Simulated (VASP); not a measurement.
# MgO in VASP: further runs

The runs below take MgO through single point, with LDA.

Program: VASP 6.6.1. These are calculated values, not measurements. Logs are shortened: lines on timing, memory, paths and dates and some standing lists are left out, and cuts for length are marked.

### Step 1. The cell of the first run

The cell holds a slab with vacuum, 2 atoms: a = 3.291 Å, b = 3.291 Å, c = 28.000 Å, α = 90.00°, β = 90.00°, γ = 120.00°.

### Step 2. Single point, LDA

The input, INCAR:

```
PREC = Accurate
ENCUT = 520
EDIFF = 1E-6
ISMEAR = 0
SIGMA = 0.02
LREAL = False
LASPH = True
NELM = 120
ALGO = Normal
ISIF = 2
LWAVE = False
LCHARG = False
LDIPOL = True
IDIPOL = 3
DIPOL = 0.5 0.5 0.500
NBANDS = 11
GGA_COMPAT = False
NELMDL = -8
```

The input, KPOINTS:

```
regular mesh
0
Gamma
  9 9 1
```

The input, POSCAR:

```
MgO
1.0
    3.2910000000      0.0000000000      0.0000000000
   -1.6455000000      2.8500896038      0.0000000000
    0.0000000000      0.0000000000     28.0000000000
Mg O
1 1
Direct
    0.3333333333      0.6666666667      0.5127500000
    0.6666666667      0.3333333333      0.4872500000
```

Potentials or basis: VASP PAW LDA potentials, release 64 (Mg, O).

On the command line:

```sh
$ cat potpaw_LDA.64/Mg/POTCAR potpaw_LDA.64/O/POTCAR > POTCAR
$ mpirun -np 1 vasp_std > vasp.out
```

OUTCAR:

```text
PREC = Accurate
   ENCUT = 520
   EDIFF = 1E-6
   ISMEAR = 0
   LREAL = False
   LASPH = True
   NELM = 120
   ISIF = 2
   NELMDL = -8

 ion  position               nearest neighbor table
   1  0.333  0.667  0.513-   2 2.03   2 2.03   2 2.03
   2  0.667  0.333  0.487-   1 2.03   1 2.03   1 2.03

  LATTYP: Found a hexagonal cell.
 ALAT       =     3.2910000000
 C/A-ratio  =     8.5080522637

  Lattice vectors:

 A1 = (   3.2910000000,   0.0000000000,   0.0000000000)
 A2 = (  -1.6455000000,   2.8500896038,   0.0000000000)
 A3 = (   0.0000000000,   0.0000000000,  28.0000000000)

Analysis of symmetry for initial positions (statically):
=====================================================================
 Subroutine PRICEL returns:
 Original cell was already a primitive cell.

 Routine SETGRP: Setting up the symmetry group for a
 hexagonal supercell.

 Subroutine GETGRP returns: Found  6 space group operations
 (whereof  6 operations were pure point group operations)
 out of a pool of 24 trial point group operations.

The static configuration has the point symmetry C_3v.

Analysis of symmetry for dynamics (positions and initial velocities):
=====================================================================
 Subroutine PRICEL returns:
 Original cell was already a primitive cell.

 Routine SETGRP: Setting up the symmetry group for a
 hexagonal supercell.

 Subroutine GETGRP returns: Found  6 space group operations
 (whereof  6 operations were pure point group operations)
 out of a pool of 24 trial point group operations.

The dynamic configuration has the point symmetry C_3v.

 Subroutine INISYM returns: Found  6 space group operations
 (whereof  6 operations are pure point group operations),
 and found     1 'primitive' translations

----------------------------------------------------------------------------------------

                                     Primitive cell

  volume of cell :     262.6301

  direct lattice vectors                    reciprocal lattice vectors
     3.291000000  0.000000000  0.000000000     0.303859009  0.175433081  0.000000000
    -1.645500000  2.850089604  0.000000000     0.000000000  0.350866162  0.000000000
     0.000000000  0.000000000 28.000000000     0.000000000  0.000000000  0.035714286

  length of vectors
     3.291000000  3.291000000 28.000000000     0.350866162  0.350866162  0.035714286

  position of ions in fractional coordinates (direct lattice)
     0.333333333  0.666666667  0.512750000
     0.666666667  0.333333333  0.487250000

  ion indices of the primitive-cell ions
   primitive index   ion index
                 1           1
                 2           2

----------------------------------------------------------------------------------------

 KPOINTS: regular mesh

Automatic generation of k-mesh.
 Grid dimensions read from file:
 generate k-points for:    9    9    1

 Generating k-lattice:

  Cartesian coordinates                     Fractional coordinates (reciprocal lattice)
     0.033762112  0.019492565  0.000000000     0.111111111  0.000000000  0.000000000
     0.000000000  0.038985129  0.000000000     0.000000000  0.111111111  0.000000000
     0.000000000  0.000000000  0.035714286     0.000000000  0.000000000  1.000000000

  Length of vectors
     0.038985129  0.038985129  0.035714286

  Shift w.r.t. Gamma in fractional coordinates (k-lattice)
     0.000000000  0.000000000  0.000000000

 Subroutine IBZKPT returns following result:
 ===========================================

 Found     12 irreducible k-points:

 Following reciprocal coordinates:
            Coordinates               Weight
  0.000000  0.000000  0.000000      1.000000
  0.111111 -0.000000  0.000000      6.000000
  0.222222 -0.000000  0.000000      6.000000
  0.333333  0.000000  0.000000      6.000000
  0.444444 -0.000000  0.000000      6.000000
  0.111111  0.111111  0.000000      6.000000
  0.222222  0.111111  0.000000     12.000000
  0.333333  0.111111  0.000000     12.000000
  0.444444  0.111111  0.000000      6.000000
  0.222222  0.222222  0.000000      6.000000
  0.333333  0.222222  0.000000     12.000000
  0.333333  0.333333  0.000000      2.000000
   k-points           NKPTS =     12   k-points in BZ     NKDIM =     12   number of bands    NBANDS=     11
   number of dos      NEDOS =    301   number of ions     NIONS =      2
   total plane-waves  NPLWV = 120960
   dimension x,y,z NGX =    24 NGY =   24 NGZ =  210
   dimension x,y,z NGXF=    48 NGYF=   48 NGZF=  420
   ions per type =               1   1
   NGX,Y,Z   is equivalent  to a cutoff of  12.12, 12.12, 12.47 a.u.
   NGXF,Y,Z  is equivalent  to a cutoff of  24.25, 24.25, 24.94 a.u.
 SYSTEM =  unknown system
   PREC   = accura    normal or accurate (medium, high low for compatibility)
   ISTART =      0    job   : 0-new  1-cont  2-samecut
   ICHARG =      2    charge: 1-file 2-atom 10-const
   ISPIN  =      1    spin polarized calculation?
   LNONCOLLINEAR =      F non collinear calculations
   LSORBIT =      F    spin-orbit coupling
   LASPH  =      T    aspherical Exc in radial PAW
   ENCUT  =  520.0 eV  38.22 Ry    6.18 a.u.   6.12  6.12 52.06*2*pi/ulx,y,z
   NELM   =    120;   NELMIN=  2; NELMDL= -8     # of ELM steps
   EDIFF  = 0.1E-05   stopping-criterion for ELM
   LREAL  =      F    real-space projection
   EDIFFG = 0.1E-04   stopping-criterion for IOM
   NSW    =      0    number of steps for IOM
   IBRION =     -1    ionic relax: 0-MD 1-quasi-New 2-CG
   NFREE  =      0    steps in history (QN), initial steepest desc. (CG)
   ISIF   =      2    stress and relaxation
   ISYM   =      2    0-nonsym 1-usesym 2-fastsym
   POTIM  = 0.5000    time-step for ionic-motion
   TEBEG  =    0.0;   TEEND  =   0.0 temperature during run
   PSTRESS=    0.0 pullay stress
   NELECT =       8.0000    total number of electrons
   NUPDOWN=      -1.0000    fix difference up-down
   EMIN   =  10.00;   EMAX   =-10.00  energy-range for DOS
   EFERMI =   0.00;   METHOD = LEGACY
   ISMEAR =     0;   SIGMA  =   0.02  broadening in eV -4-tet -1-fermi 0-gaus
   EFERMI_NEDOS =   21; number of points for ismear=-14 and -15
   IALGO  =     38    algorithm
   IMIX   =      4    mixing-type and parameters
     AMIX     =   0.40;   BMIX     =  1.00
     AMIX_MAG =   1.60;   BMIX_MAG =  1.00
  volume/ion in A,a.u.               =     131.32       886.16
  Fermi-wavevector in a.u.,A,eV,Ry     =   0.511278  0.966174  3.556627  0.261405
  Thomas-Fermi vector in A             =   1.524692
   LORBIT       =      0    0 simple, 1 ext, 2 COOP (PROOUT), +10 PAW based schemes
   GGA     = CA    functional components
   LHFCALC =     F    Hartree Fock is set to
   AEXX    =    0.0000 exact exchange contribution
   IVDW    =     0    specifies the selected vdW correction
   LEPSILON=     F    determine dielectric tensor
   LRPA    =     F    only Hartree local field effects (RPA)
 non-spin polarized calculation
 Gauss-broadening in eV      SIGMA  =   0.02
  energy-cutoff  :      520.00
  volume of cell :      262.63
 maximum number of plane-waves:      7124
   NGX = 13   NGY = 13   NGZ =105

 number of electron       8.0000006 magnetization

 dipolmoment           0.000000      0.000000     -0.273390 electrons x Angstroem

 Free energy of the ion-electron system (eV)
  ---------------------------------------------------
  ext. energy  EPLUGINS =         0.00000000
  ---------------------------------------------------
  free energy    TOTEN  =       -10.67759042 eV

  energy without entropy =      -10.67759042  energy(sigma->0) =      -10.67759042

 E-fermi :  -5.2536     XC(G=0):  -1.5142

 val. band max:       -5.3969245993   @ k =   0.0000   0.0000   0.0000
 cond. band min:      -4.2818702931   @ k =   0.0000   0.0000   0.0000
 fundamental gap:      1.1150543062
 Fermi energy:        -5.2536457122

 k-point     1 :       0.0000    0.0000    0.0000
  band No.  band energies     occupation
      1     -20.4231      2.00000
      2      -7.3079      2.00000
      3      -5.3969      2.00000
      4      -5.3969      2.00000
      5      -4.2819      0.00000
      6      -1.9923      0.00000
      7      -1.4354      0.00000
      8      -0.4774      0.00000
      9       0.7260      0.00000
     10       1.8815      0.00000
     11       2.9287      0.00000

 k-point     2 :       0.1111   -0.0000    0.0000
  band No.  band energies     occupation
      1     -20.3790      2.00000
      2      -7.1985      2.00000
      3      -5.7165      2.00000
      4      -5.4393      2.00000
      5      -4.0799      0.00000
      6      -1.7559      0.00000
      7      -1.1971      0.00000
      8      -0.2275      0.00000
      9       0.9979      0.00000
     10       2.1453      0.00000
     11       3.1243      0.00000

 k-point     3 :       0.2222   -0.0000    0.0000
  band No.  band energies     occupation
      1     -20.2653      2.00000
      2      -6.9987      2.00000
      3      -6.2361      2.00000
      4      -5.5440      2.00000
      5      -3.5941      0.00000
      6      -1.0719      0.00000
      7      -0.5079      0.00000
      8       0.4776      0.00000
      9       1.7412      0.00000
     10       2.8597      0.00000
     11       3.6525      0.00000
[... 99 lines left out ...]
 k-point    11 :       0.3333    0.2222    0.0000
  band No.  band energies     occupation
      1     -20.0040      2.00000
      2      -7.2463      2.00000
      3      -6.3632      2.00000
      4      -5.8081      2.00000
      5      -1.1976      0.00000
      6       0.5554      0.00000
      7       2.1655      0.00000
      8       2.5654      0.00000
      9       2.9423      0.00000
     10       3.8610      0.00000
     11       4.3073      0.00000

 k-point    12 :       0.3333    0.3333    0.0000
  band No.  band energies     occupation
      1     -19.9804      2.00000
      2      -6.9308      2.00000
      3      -6.8325      2.00000
      4      -5.7422      2.00000
      5      -0.1450      0.00000
      6       0.1117      0.00000
      7       1.3658      0.00000
      8       3.8971      0.00000
      9       4.0776      0.00000
     10       4.1999      0.00000
     11       4.5763      0.00000

------------------------ aborting loop because EDIFF is reached ----------------------------------------

 vacuum level on the upper side and lower side of the slab       (xc-potential included)        -2.642         2.576

  FORCE on cell =-STRESS in cart. coord.  units (eV):
  Direction    XX          YY          ZZ          XY          YZ          ZX
  --------------------------------------------------------------------------------------
  -------------------------------------------------------------------------------------
  Total       -2.2567423     -2.2567423     -2.6480016      0.0000000      0.0000000      0.0000000
  in kB      -13.7672793    -13.7672793    -16.1541605      0.0000000      0.0000000      0.0000000
  external PRESSURE =     -14.5629064 kB  Pullay stress =       0.0000000 kB

 VOLUME and BASIS-vectors are now :
 -----------------------------------------------------------------------------
  energy-cutoff  :      520.00
  volume of cell :      262.63
      direct lattice vectors                 reciprocal lattice vectors
     3.291000000  0.000000000  0.000000000     0.303859009  0.175433081  0.000000000
    -1.645500000  2.850089604  0.000000000     0.000000000  0.350866162  0.000000000
     0.000000000  0.000000000 28.000000000     0.000000000  0.000000000  0.035714286

 POSITION                                       TOTAL-FORCE (eV/Angst)
 -----------------------------------------------------------------------------------
     -0.00000      1.90006     14.35700         0.000000     -0.000000     -3.717880
      1.64550      0.95003     13.64300         0.000000      0.000000      3.717880
 -----------------------------------------------------------------------------------
    total drift:                               -0.000000      0.000000     -0.000136

  FREE ENERGIE OF THE ION-ELECTRON SYSTEM (eV)
  ---------------------------------------------------
  free  energy   TOTEN  =       -10.6775904150 eV

  energy  without entropy=      -10.6775904150  energy(sigma->0) =      -10.67759042

 vacuum level on the upper side and lower side of the slab        -2.047         3.254
```

It took 47 s on 1 thread of Intel Xeon Platinum 8259CL at 2.50GHz (Skylake/Cascade Lake), shared host; peak memory 0.27 GiB.

Results:

| Item | Value |
| --- | --- |
| Free energy | -10.6776 eV |
| Largest force | 3.718 eV/Å |
| Band gap on the k mesh | 1.11 eV |

Forces on the atoms (eV/Å):
```
Mg   0.000  0.000 -3.718
O    0.000  0.000  3.718
```

### Step 3. Single point, LDA

The input, INCAR:

```
PREC     = Accurate       # precision mode
ENCUT    = 520            # plane-wave cutoff, eV
EDIFF    = 1E-6           # SCF threshold, eV
ISMEAR   = 0              # smearing method
SIGMA    = 0.02           # smearing width, eV
LREAL    = False          # projectors in reciprocal space
LASPH    = True           # aspherical terms in the spheres
NELM     = 120            # most SCF steps
ALGO     = Normal         # electronic algorithm
ISIF     = 2              # what is computed and relaxed
LWAVE    = False          # write WAVECAR
LCHARG   = False          # write CHGCAR
LDIPOL   = True         
IDIPOL   = 3            
DIPOL    = 0.5 0.5 0.500
GGA      = CA             # functional
NBANDS   = 11             # bands
GGA_COMPAT= False        
NELMDL   = -8
```

KPOINTS is that of step 2.

The input, POSCAR:

```
MgO
1.0
    3.2910000000      0.0000000000      0.0000000000
   -1.6455000000      2.8500896038      0.0000000000
    0.0000000000      0.0000000000     28.0000000000
Mg O
1 1
Direct
    0.3333333333      0.6666666667      0.5178571429
    0.6666666667      0.3333333333      0.4821428571
```

Potentials or basis: VASP PAW LDA potentials, release 64 (Mg, O).

On the command line:

```sh
$ cat potpaw_LDA.64/Mg/POTCAR potpaw_LDA.64/O/POTCAR > POTCAR
$ mpirun -np 1 vasp_std > vasp.out
```

OUTCAR:

```text
PREC = Accurate
   ENCUT = 520
   EDIFF = 1E-6
   ISMEAR = 0
   LREAL = False
   LASPH = True
   NELM = 120
   ISIF = 2
   GGA = CA
   NELMDL = -8

 ion  position               nearest neighbor table
   1  0.333  0.667  0.518-   2 2.15   2 2.15   2 2.15
   2  0.667  0.333  0.482-   1 2.15   1 2.15   1 2.15

  LATTYP: Found a hexagonal cell.
 ALAT       =     3.2910000000
 C/A-ratio  =     8.5080522637

  Lattice vectors:

 A1 = (   3.2910000000,   0.0000000000,   0.0000000000)
 A2 = (  -1.6455000000,   2.8500896038,   0.0000000000)
 A3 = (   0.0000000000,   0.0000000000,  28.0000000000)

[... 344 lines left out ...]
  --------------------------------------------------------------------------------------
  -------------------------------------------------------------------------------------
  Total       -2.4022630     -2.4022630     -4.8399828     -0.0000000      0.0000000      0.0000000
  in kB      -14.6550298    -14.6550298    -29.5263645     -0.0000000      0.0000000      0.0000000
  external PRESSURE =     -19.6121414 kB  Pullay stress =       0.0000000 kB

 VOLUME and BASIS-vectors are now :
 -----------------------------------------------------------------------------
  energy-cutoff  :      520.00
  volume of cell :      262.63
      direct lattice vectors                 reciprocal lattice vectors
     3.291000000  0.000000000  0.000000000     0.303859009  0.175433081  0.000000000
    -1.645500000  2.850089604  0.000000000     0.000000000  0.350866162  0.000000000
     0.000000000  0.000000000 28.000000000     0.000000000  0.000000000  0.035714286

 POSITION                                       TOTAL-FORCE (eV/Angst)
 -----------------------------------------------------------------------------------
     -0.00000      1.90006     14.50000         0.000000      0.000000     -4.856295
      1.64550      0.95003     13.50000        -0.000000     -0.000000      4.856295
 -----------------------------------------------------------------------------------
    total drift:                               -0.000000      0.000000     -0.000112

  FREE ENERGIE OF THE ION-ELECTRON SYSTEM (eV)
  ---------------------------------------------------
  free  energy   TOTEN  =        -9.4401161290 eV

  energy  without entropy=       -9.4401158691  energy(sigma->0) =       -9.44011600

 vacuum level on the upper side and lower side of the slab        -2.406         3.782
```

OSZICAR:

```text
N       E                     dE             d eps       ncg     rms          rms(c)
DAV:   1     0.632725406534E+02    0.63273E+02   -0.23969E+03   272   0.461E+02
DAV:   2    -0.203174879186E+01   -0.65304E+02   -0.58454E+02   422   0.909E+01
DAV:   3    -0.131762565353E+02   -0.11145E+02   -0.11123E+02   346   0.567E+01
[... 20 lines left out ...]
DAV:  24    -0.944009766038E+01   -0.88956E-05   -0.41851E-07   319   0.261E-03    0.131E-03
DAV:  25    -0.944011118267E+01   -0.13522E-04   -0.17864E-06   282   0.524E-03    0.145E-03
DAV:  26    -0.944011375307E+01   -0.25704E-05   -0.19222E-07   294   0.233E-03    0.172E-04
DAV:  27    -0.944011522935E+01   -0.14763E-05   -0.52108E-08   264   0.792E-04    0.306E-04
DAV:  28    -0.944011612905E+01   -0.89970E-06   -0.20474E-08   281   0.447E-04
   1 F= -.94401161E+01 E0= -.94401160E+01  d E =-.259959E-06
```

stdout:

```text
POSCAR found type information on POSCAR MgO
 POSCAR found :  2 types and       2 ions
 scaLAPACK will be used
 LDA part: xc-table for (Slater(with rela. corr.)+CA(PZ))
 , standard interpolation
 POSCAR, INCAR and KPOINTS ok, starting setup
 FFT: planning ... GRIDC
 FFT: planning ... GRID_SOFT
 FFT: planning ... GRID
 WAVECAR not read
 entering main loop
```

It took 43 s on 1 thread of Intel Xeon Platinum 8259CL at 2.50GHz (Skylake/Cascade Lake), shared host; peak memory 0.27 GiB.

Results:

```
Free energy            : -9.4401 eV
Largest force          : 4.856 eV/Å
Band gap on the k mesh : 0.11 eV
```

Forces in eV/Å, atoms in the order of the input:
```
Mg   0.000  0.000 -4.856
O    0.000  0.000  4.856
```

Caveat: semilocal functionals underestimate gaps, and a narrow one can read as zero.

(Part 1 of 2 ends here.)
